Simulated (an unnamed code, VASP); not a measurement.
**Ta2AlC2N: VASP beside the unnamed code**

Contents of INCAR:

```
SYSTEM = Ta2AlC2N
PREC = Accurate
ENCUT = 600
EDIFF = 1E-6
ISMEAR = 0
SIGMA = 0.1
LREAL = .FALSE.
LASPH = .TRUE.
NELM = 200
ALGO = Normal
ISIF = 2
LWAVE = .FALSE.
LCHARG = .FALSE.
ISPIN = 2
MAGMOM = 1 1 0 0 0 0
LORBIT = 11
LMAXMIX = 4
GGA = PE
NBANDS = 32
GGA_COMPAT = .FALSE.
```

File KPOINTS:

```
Automatic mesh
0
G
  6 6 6
  0 0 0
```

File POSCAR:

```
Ta2AlC2N
1.0
   -2.0624767382      2.0624767382      5.0436530074
    2.0624767382     -2.0624767382      5.0436530074
    2.0624767382      2.0624767382     -5.0436530074
Ta Al C N
2 1 2 1
Direct
    0.6933723910      0.6933723910      0.0000000000
    0.3066276090      0.3066276090      0.0000000000
    0.0000000000      0.0000000000      0.0000000000
    0.2500000000      0.7500000000      0.5000000000
    0.7500000000      0.2500000000      0.5000000000
    0.5000000000      0.5000000000      0.0000000000
```

Input for the unnamed code:

```yaml
crystal:
  lattice:
    - [-2.0624767382, 2.0624767382, 5.0436530074]
    - [2.0624767382, -2.0624767382, 5.0436530074]
    - [2.0624767382, 2.0624767382, -5.0436530074]
  atoms:
    - { symbol: Ta, position: [0.693372391, 0.693372391, 0.0], spin: 1.0 }
    - { symbol: Ta, position: [0.306627609, 0.306627609, 0.0], spin: 1.0 }
    - { symbol: Al, position: [0.0, 0.0, 0.0] }
    - { symbol: C, position: [0.25, 0.75, 0.5] }
    - { symbol: C, position: [0.75, 0.25, 0.5] }
    - { symbol: "N", position: [0.5, 0.5, 0.0] }
basis:
  ecutwfc: 420
kpoints:
  mp_grid: { grid: [6, 6, 6] }
hamiltonian:
  xc: pbe
scf:
  occupations: { method: gaussian, width: 0.1 }
  lower_state_search: "off"
output:
  forces: true
  stress: true
  eigenvalues: true
  populations: true
magnetization:
  spin_polarized: true
```

Change from the starting cell: species swapped into the SmB2Rh2C type (I4/mmm, No. 139).

Alike in both runs: task single point; functional PBE; k mesh 6 × 6 × 6; occupations gaussian, width 0.1 eV; collinear spin.

|  | VASP | unnamed code |
| --- | --- | --- |
| version | VASP 6.6.1 | unnamed code |
| potentials or method | VASP PAW PBE potentials, release 64 (Ta_pv, Al, C, N) | scalar-relativistic, plane waves, PAW |
| plane-wave cutoff (eV) | 600 | 420 |
| valence electrons in the cell | 38 | 42 |

The unnamed code gave:

| Item | Value |
| --- | --- |
| gap on the k mesh at the Fermi level (eV) | none |
| pressure (GPa) | 0.2 |
| traceless stress, the component that is largest in VASP (GPa) | -0.27 |
| rms of the force components (eV/Å) | 0.004 |
| net moment per atom (μB) | 0.00 |

Question: What did VASP give for the same quantities?

Answer: gap on the k mesh at the Fermi level (eV): none; pressure (GPa): 0.5; traceless stress, the component that is largest in VASP (GPa): -0.15; rms of the force components (eV/Å): 0.013; net moment per atom (μB): 0.00.

Atom by atom the forces differ by 0.017 eV/Å (rms over components). A gap of «none» marks a metal or a gap that the smearing closes. VASP's potentials hold 38 valence electrons a cell and the unnamed code's 42, so a difference there can come from the potentials and not from the codes. The unnamed code's warnings: seeded moment not kept.

Spin-orbit coupling is off throughout.

Cost of the runs:

- unnamed code: 30 s of wall time on 1 thread of an Intel Xeon at 2.5 GHz (Skylake/Cascade Lake), started by `dft run input.yaml --threads 1 --pin off --max-ram 2560MiB --backend cpu --events-out ev --progress --plain --runs-dir out`.

Each run was timed once on a host shared with other jobs, which can slow it. A time includes anything else that the run computed. The unnamed code was a development build. These times show the scale of the cost.
